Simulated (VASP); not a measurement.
# Hf4B3 (P4/mmm) in VASP: single point with PBE

Aim: the single point of Hf4B3 with PBE.

Everything below comes from runs of VASP 6.6.1. Logs are shortened: lines on timing, memory, paths and dates and some standing lists are left out, and cuts for length are marked.

### Step 1. The cell of the first run

It takes space group P4/mmm (No. 123, tetragonal). Conventional cell: a = 3.913 Å, b = 3.913 Å, c = 9.867 Å, α = 90.00°, β = 90.00°, γ = 90.00°. Within 2.6 Å of Hf (site symmetry 4/mmm) lie 4 B at 1.96 Å. Hf (site symmetry 4mm) has 1 B at 2.17 Å and 1 Hf at 2.77 Å within 2.9 Å. Within 3.6 Å of Hf (site symmetry 4/mmm) lie 4 B at 2.77 Å and 8 Hf at 3.51 Å. Within 2.6 Å of B (site symmetry mmm) lie 2 Hf at 1.96 Å. Within 2.9 Å of B (site symmetry 4/mmm) lie 6 Hf at 2.17 to 2.77 Å.

The cell was generated, and may not be a known phase.

### Step 2. Single point, PBE

The input, INCAR:

```
PREC = Accurate
ENCUT = 500
EDIFF = 1E-6
ISMEAR = 0
SIGMA = 0.2
LREAL = False
LASPH = True
NELM = 120
ALGO = Normal
ISIF = 2
LWAVE = False
LCHARG = False
GGA = PE
NBANDS = 34
GGA_COMPAT = False
```

The input, KPOINTS:

```
regular mesh
0
Gamma
  4 4 3
```

The input, POSCAR:

```
Hf4B3
1.0
    3.9131799983      0.0000000000      0.0000000000
    0.0000000000      3.9131799983      0.0000000000
    0.0000000000      0.0000000000      9.8667090739
Hf B
4 3
Direct
    0.0000000000      0.0000000000      0.0000000000
    0.0000000000      0.0000000000      0.7194507487
    0.0000000000      0.0000000000      0.2805492513
    0.5000000000      0.5000000000      0.5000000000
    0.0000000000      0.5000000000      0.0000000000
    0.5000000000      0.0000000000      0.0000000000
    0.0000000000      0.0000000000      0.5000000000
```

Potentials or basis: VASP PAW PBE potentials, release 64 (Hf_pv, B).

On the command line:

```
$ cat potpaw_PBE.64/Hf_pv/POTCAR potpaw_PBE.64/B/POTCAR > POTCAR
$ mpirun -np 1 vasp_std > vasp.out
```

OUTCAR:

```text
PREC = Accurate
   ENCUT = 500
   EDIFF = 1E-6
   ISMEAR = 0
   LREAL = False
   LASPH = True
   NELM = 120
   ISIF = 2
   GGA = PE

 ion  position               nearest neighbor table
   1  0.000  0.000  0.000-   5 1.96   6 1.96   5 1.96   6 1.96   2 2.77   3 2.77
   2  0.000  0.000  0.719-   7 2.17   1 2.77   4 3.51   4 3.51   4 3.51   4 3.51
   3  0.000  0.000  0.281-   7 2.17   1 2.77   4 3.51   4 3.51   4 3.51   4 3.51
   4  0.500  0.500  0.500-   7 2.77   7 2.77   7 2.77   7 2.77   3 3.51   3 3.51   2 3.51   3 3.51
                             2 3.51   2 3.51   3 3.51   2 3.51
   5  0.000  0.500  0.000-   1 1.96   1 1.96
   6  0.500  0.000  0.000-   1 1.96   1 1.96
   7  0.000  0.000  0.500-   2 2.17   3 2.17   4 2.77   4 2.77   4 2.77   4 2.77

  LATTYP: Found a simple tetragonal cell.
 ALAT       =     3.9131799983
 C/A-ratio  =     2.5214043510

  Lattice vectors:

 A1 = (   3.9131799983,   0.0000000000,   0.0000000000)
 A2 = (   0.0000000000,   3.9131799983,   0.0000000000)
 A3 = (   0.0000000000,   0.0000000000,   9.8667090739)

Analysis of symmetry for initial positions (statically):
=====================================================================
 Subroutine PRICEL returns:
 Original cell was already a primitive cell.

 Routine SETGRP: Setting up the symmetry group for a
 simple tetragonal supercell.

 Subroutine GETGRP returns: Found 16 space group operations
 (whereof 16 operations were pure point group operations)
 out of a pool of 16 trial point group operations.

The static configuration has the point symmetry D_4h.

Analysis of symmetry for dynamics (positions and initial velocities):
=====================================================================
 Subroutine PRICEL returns:
 Original cell was already a primitive cell.

 Routine SETGRP: Setting up the symmetry group for a
 simple tetragonal supercell.

 Subroutine GETGRP returns: Found 16 space group operations
 (whereof 16 operations were pure point group operations)
 out of a pool of 16 trial point group operations.

The dynamic configuration has the point symmetry D_4h.

 Subroutine INISYM returns: Found 16 space group operations
 (whereof 16 operations are pure point group operations),
 and found     1 'primitive' translations

----------------------------------------------------------------------------------------

                                     Primitive cell

  volume of cell :     151.0887

  direct lattice vectors                    reciprocal lattice vectors
     3.913179998  0.000000000  0.000000000     0.255546640  0.000000000  0.000000000
     0.000000000  3.913179998  0.000000000     0.000000000  0.255546640  0.000000000
     0.000000000  0.000000000  9.866709074     0.000000000  0.000000000  0.101350916

  length of vectors
     3.913179998  3.913179998  9.866709074     0.255546640  0.255546640  0.101350916

  position of ions in fractional coordinates (direct lattice)
     0.000000000  0.000000000  0.000000000
     0.000000000  0.000000000  0.719450749
     0.000000000  0.000000000  0.280549251
     0.500000000  0.500000000  0.500000000
     0.000000000  0.500000000  0.000000000
     0.500000000  0.000000000  0.000000000
     0.000000000  0.000000000  0.500000000

  ion indices of the primitive-cell ions
   primitive index   ion index
                 1           1
                 2           2
                 3           3
                 4           4
                 5           5
                 6           6
                 7           7

----------------------------------------------------------------------------------------

 KPOINTS: regular mesh

Automatic generation of k-mesh.
 Grid dimensions read from file:
 generate k-points for:    4    4    3

 Generating k-lattice:

  Cartesian coordinates                     Fractional coordinates (reciprocal lattice)
     0.063886660  0.000000000  0.000000000     0.250000000  0.000000000  0.000000000
     0.000000000  0.063886660  0.000000000     0.000000000  0.250000000  0.000000000
     0.000000000  0.000000000  0.033783639     0.000000000  0.000000000  0.333333333

  Length of vectors
     0.063886660  0.063886660  0.033783639

  Shift w.r.t. Gamma in fractional coordinates (k-lattice)
     0.000000000  0.000000000  0.000000000

 Subroutine IBZKPT returns following result:
 ===========================================

 Found     12 irreducible k-points:

 Following reciprocal coordinates:
            Coordinates               Weight
  0.000000  0.000000  0.000000      1.000000
  0.250000  0.000000  0.000000      4.000000
  0.500000  0.000000  0.000000      2.000000
  0.250000  0.250000  0.000000      4.000000
  0.500000  0.250000  0.000000      4.000000
  0.500000  0.500000  0.000000      1.000000
  0.000000  0.000000  0.333333      2.000000
  0.250000  0.000000  0.333333      8.000000
  0.500000  0.000000  0.333333      4.000000
  0.250000  0.250000  0.333333      8.000000
  0.500000  0.250000  0.333333      8.000000
  0.500000  0.500000  0.333333      2.000000
   k-points           NKPTS =     12   k-points in BZ     NKDIM =     12   number of bands    NBANDS=     34
   number of dos      NEDOS =    301   number of ions     NIONS =      7
   total plane-waves  NPLWV =  64800
   dimension x,y,z NGX =    30 NGY =   30 NGZ =   72
   dimension x,y,z NGXF=    60 NGYF=   60 NGZF=  144
   ions per type =               4   3
   NGX,Y,Z   is equivalent  to a cutoff of  12.75, 12.75, 12.13 a.u.
   NGXF,Y,Z  is equivalent  to a cutoff of  25.49, 25.49, 24.26 a.u.
 SYSTEM =  unknown system
   PREC   = accura    normal or accurate (medium, high low for compatibility)
   ISTART =      0    job   : 0-new  1-cont  2-samecut
   ICHARG =      2    charge: 1-file 2-atom 10-const
   ISPIN  =      1    spin polarized calculation?
   LNONCOLLINEAR =      F non collinear calculations
   LSORBIT =      F    spin-orbit coupling
   LASPH  =      T    aspherical Exc in radial PAW
   ENCUT  =  500.0 eV  36.75 Ry    6.06 a.u.   7.13  7.13 17.99*2*pi/ulx,y,z
   NELM   =    120;   NELMIN=  2; NELMDL= -5     # of ELM steps
   EDIFF  = 0.1E-05   stopping-criterion for ELM
   LREAL  =      F    real-space projection
   EDIFFG = 0.1E-04   stopping-criterion for IOM
   NSW    =      0    number of steps for IOM
   IBRION =     -1    ionic relax: 0-MD 1-quasi-New 2-CG
   NFREE  =      0    steps in history (QN), initial steepest desc. (CG)
   ISIF   =      2    stress and relaxation
   ISYM   =      2    0-nonsym 1-usesym 2-fastsym
   POTIM  = 0.5000    time-step for ionic-motion
   TEBEG  =    0.0;   TEEND  =   0.0 temperature during run
   PSTRESS=    0.0 pullay stress
   NELECT =      49.0000    total number of electrons
   NUPDOWN=      -1.0000    fix difference up-down
   EMIN   =  10.00;   EMAX   =-10.00  energy-range for DOS
   EFERMI =   0.00;   METHOD = LEGACY
   ISMEAR =     0;   SIGMA  =   0.20  broadening in eV -4-tet -1-fermi 0-gaus
   EFERMI_NEDOS =   21; number of points for ismear=-14 and -15
   IALGO  =     38    algorithm
   IMIX   =      4    mixing-type and parameters
     AMIX     =   0.40;   BMIX     =  1.00
     AMIX_MAG =   1.60;   BMIX_MAG =  1.00
  volume/ion in A,a.u.               =      21.58       145.66
  Fermi-wavevector in a.u.,A,eV,Ry     =   1.124768  2.125503 17.212765  1.265103
  Thomas-Fermi vector in A             =   2.261441
   LORBIT       =      0    0 simple, 1 ext, 2 COOP (PROOUT), +10 PAW based schemes
   GGA     = PE    functional components
   LHFCALC =     F    Hartree Fock is set to
   AEXX    =    0.0000 exact exchange contribution
   IVDW    =     0    specifies the selected vdW correction
   LEPSILON=     F    determine dielectric tensor
   LRPA    =     F    only Hartree local field effects (RPA)
 non-spin polarized calculation
 Gauss-broadening in eV      SIGMA  =   0.20
  energy-cutoff  :      500.00
  volume of cell :      151.09
 maximum number of plane-waves:      3852
 NGX is ok and might be reduce to    30

 number of electron      48.9999998 magnetization

 Free energy of the ion-electron system (eV)
  ---------------------------------------------------
  ext. energy  EPLUGINS =         0.00000000
  ---------------------------------------------------
  free energy    TOTEN  =       -47.63711419 eV

  energy without entropy =      -47.51760900  energy(sigma->0) =      -47.57736160

 E-fermi :   2.5386     XC(G=0):  -9.7985

 val. band max:        2.5308730120   @ k =   0.2500   0.0000   0.3333
 cond. band min:       2.5394455222   @ k =   0.2500   0.0000   0.0000
 fundamental gap:      0.0085725102
 Fermi energy:         2.5386175329

 k-point     1 :       0.0000    0.0000    0.0000
  band No.  band energies     occupation
      1     -28.7965      2.00000
      2     -28.7533      2.00000
      3     -28.7533      2.00000
      4     -28.6955      2.00000
      5     -28.6955      2.00000
      6     -28.6556      2.00000
[... 26 lines left out ...]
     33       5.2873      0.00000
     34       5.4100      0.00000

 k-point     2 :       0.2500    0.0000    0.0000
  band No.  band energies     occupation
      1     -28.8110      2.00000
      2     -28.7685      2.00000
      3     -28.7374      2.00000
      4     -28.6965      2.00000
      5     -28.6939      2.00000
      6     -28.6910      2.00000
[... 26 lines left out ...]
     33       5.1498      0.00000
     34       5.4573      0.00000

 k-point     3 :       0.5000    0.0000    0.0000
  band No.  band energies     occupation
      1     -28.8283      2.00000
      2     -28.7785      2.00000
      3     -28.7385      2.00000
      4     -28.7069      2.00000
      5     -28.6946      2.00000
      6     -28.6923      2.00000
[... 26 lines left out ...]
     33       5.4133      0.00000
     34       5.7733      0.00000
[... 260 lines left out ...]
 k-point    11 :       0.5000    0.2500    0.3333
  band No.  band energies     occupation
      1     -28.8072      2.00000
      2     -28.7942      2.00000
      3     -28.7793      2.00000
      4     -28.7134      2.00000
      5     -28.7000      2.00000
      6     -28.6888      2.00000
[... 26 lines left out ...]
     33       5.3989      0.00000
     34       5.8032      0.00000

 k-point    12 :       0.5000    0.5000    0.3333
  band No.  band energies     occupation
      1     -28.8088      2.00000
      2     -28.8088      2.00000
      3     -28.7706      2.00000
      4     -28.7333      2.00000
      5     -28.7333      2.00000
      6     -28.6742      2.00000
[... 26 lines left out ...]
     33       6.0078      0.00000
     34       6.0492      0.00000

------------------------ aborting loop because EDIFF is reached ----------------------------------------

  FORCE on cell =-STRESS in cart. coord.  units (eV):
  Direction    XX          YY          ZZ          XY          YZ          ZX
  --------------------------------------------------------------------------------------
  -------------------------------------------------------------------------------------
  Total        0.2868762      0.2868762     -0.3222865      0.0000000     -0.0000000      0.0000000
  in kB        3.0420972      3.0420972     -3.4175961      0.0000000     -0.0000000      0.0000000
  external PRESSURE =       0.8888661 kB  Pullay stress =       0.0000000 kB

 VOLUME and BASIS-vectors are now :
 -----------------------------------------------------------------------------
  energy-cutoff  :      500.00
  volume of cell :      151.09
      direct lattice vectors                 reciprocal lattice vectors
     3.913179998  0.000000000  0.000000000     0.255546640  0.000000000  0.000000000
     0.000000000  3.913179998  0.000000000     0.000000000  0.255546640  0.000000000
     0.000000000  0.000000000  9.866709074     0.000000000  0.000000000  0.101350916

 POSITION                                       TOTAL-FORCE (eV/Angst)
 -----------------------------------------------------------------------------------
      0.00000      0.00000      0.00000         0.000000      0.000000      0.000000
      0.00000      0.00000      7.09861         0.000000     -0.000000     -0.075276
      0.00000      0.00000      2.76810         0.000000     -0.000000      0.075276
      1.95659      1.95659      4.93335         0.000000      0.000000      0.000000
      0.00000      1.95659      0.00000         0.000000      0.000000      0.000000
      1.95659      0.00000      0.00000         0.000000      0.000000      0.000000
      0.00000      0.00000      4.93335         0.000000      0.000000      0.000000
 -----------------------------------------------------------------------------------
    total drift:                                0.000000     -0.000000      0.000000

  FREE ENERGIE OF THE ION-ELECTRON SYSTEM (eV)
  ---------------------------------------------------
  free  energy   TOTEN  =       -47.6371141948 eV

  energy  without entropy=      -47.5176089972  energy(sigma->0) =      -47.57736160
```

Wall time 69 s (1 thread of Intel Xeon 8481C, shared host); peak memory 0.26 GiB.

Results:

```
Free energy            : -47.6371 eV
Pressure               : 0.1 GPa
Largest force          : 0.075 eV/Å
Band gap on the k mesh : zero (an odd number of electrons rules out a gap without spin polarisation)
```

Forces in eV/Å, atoms in the order of the input:
```
Hf   0.000  0.000  0.000
Hf   0.000  0.000 -0.075
Hf   0.000  0.000  0.075
Hf   0.000  0.000  0.000
B    0.000  0.000  0.000
B    0.000  0.000  0.000
B    0.000  0.000  0.000
```

Levels at points of the mesh, in eV from the Fermi level:
| k point | band 20 | band 21 | band 22 | band 23 | band 24 | band 25 | band 26 | band 27 | band 28 | band 29 |
| --- | --- | --- | --- | --- | --- | --- | --- | --- | --- | --- |
| (0.00, 0.00, 0.00) | -0.72 | -0.40 | -0.39 | -0.39 | -0.13 | 0.43 | 0.43 | 1.23 | 1.23 | 1.61 |
| (0.50, 0.00, 0.00) | -1.73 | -1.02 | -0.64 | -0.48 | -0.16 | 0.23 | 0.27 | 0.32 | 0.68 | 0.89 |
| (0.50, 0.50, 0.00) | -2.41 | -2.15 | -2.15 | -1.49 | -1.35 | -0.61 | -0.61 | -0.35 | -0.11 | 2.84 |

Caveat: the k points lie up to 0.40 Å⁻¹ apart, too coarse for converged energies and pressures of a metal; spin-orbit coupling is left out, which moves the levels of the heavy elements; an odd number of electrons without spin polarisation forces a metal; a magnetic or distorted state may lie lower.
